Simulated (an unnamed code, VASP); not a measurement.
**Two plane-wave programs on WSe2**

Contents of INCAR:

```
  ALGO = Normal
  EDIFF = 1E-6
  ENCUT = 520
  GGA = PS
  ISIF = 2
  ISMEAR = 0
  IVDW = 12
  LASPH = T
  LCHARG = F
  LREAL = F
  LWAVE = F
  NBANDS = 20
  NELM = 100
  PREC = Accurate
  SIGMA = 0.05
```

File KPOINTS:

```
k-points
0
Gamma
  12 12 2
```

The input POSCAR:

```
WSe2
1.0
    3.3179375931      0.0000000000      0.0000000000
   -1.6589687966      2.8303169701      0.0000000000
    0.0000000000      0.0000000000     16.6581424200
W Se
1 2
Direct
    0.0000000000      0.0000000000      0.0000000000
    0.3333333333      0.6666666667      0.0997865200
    0.3333333333      0.6666666667      0.9002134800
```

Input for the unnamed code:

```yaml
crystal:
  lattice:
    - [3.3179375931, 0.0, 0.0]
    - [-1.6589687966, 2.8303169701, 0.0]
    - [0.0, 0.0, 16.65814242]
  atoms:
    - { symbol: W, position: [0.0, 0.0, 0.0] }
    - { symbol: Se, position: [0.3333333333, 0.6666666667, 0.09978652] }
    - { symbol: Se, position: [0.3333333333, 0.6666666667, 0.90021348] }
basis:
  ecutwfc: 420
kpoints:
  mp_grid: { grid: [12, 12, 2] }
hamiltonian:
  xc: pbesol
  dispersion: d3bj
scf:
  occupations: { method: gaussian, width: 0.05 }
output:
  forces: true
  stress: true
  eigenvalues: true
```

Change from the starting cell: strain -0.0150 x Voigt [0, 1, 0, 0, 0, 0], atoms carried along.

Alike in both runs: task single point; functional PBEsol; dispersion D3(BJ); k mesh 12 × 12 × 2; occupations gaussian, width 0.05 eV; no spin polarisation.

|  | VASP | unnamed code |
| --- | --- | --- |
| version | VASP 6.6.1 | unnamed code |
| potentials or method | VASP PAW PBE potentials, release 64 (W_sv, Se) | scalar-relativistic, plane waves, PAW |
| plane-wave cutoff (eV) | 520 | 420 |
| valence electrons in the cell | 26 | 46 |

|  | VASP | unnamed code | unnamed code less VASP |
| --- | --- | --- | --- |
| gap on the k mesh at the Fermi level (eV) | 1.59 | 1.60 | +0.003 |
| least direct gap on the mesh (eV) | 1.59 | 1.60 | +0.003 |
| rms of the force components (eV/Å) | 0.051 | 0.049 | -0.0017 |

VASP's potentials were made for PBE, not for PBEsol. Atom by atom the forces differ by 0.029 eV/Å (rms over components). VASP's potentials hold 26 valence electrons a cell and the unnamed code's 46, so a difference there can come from the potentials and not from the codes.

Neither program's run includes spin-orbit coupling.

Run times:

|  | unnamed code | VASP |
| --- | --- | --- |
| wall time | 28 s | not given |
| run on | 1 thread | 1 core |
| processor | Arm Neoverse V1 | AMD EPYC 9R45 (Zen 5) |
| launch command | `dft run input.yaml --threads 1 --pin off --max-ram 2560MiB --backend cpu --events-out ev --progress --plain --runs-dir out` | `mpirun -np 1 vasp_std > vasp.out` |

Each run was timed once on a shared host, so it is rough. A run may also have computed things that aren't shown. The unnamed code was a development build. These times show the scale of the cost.
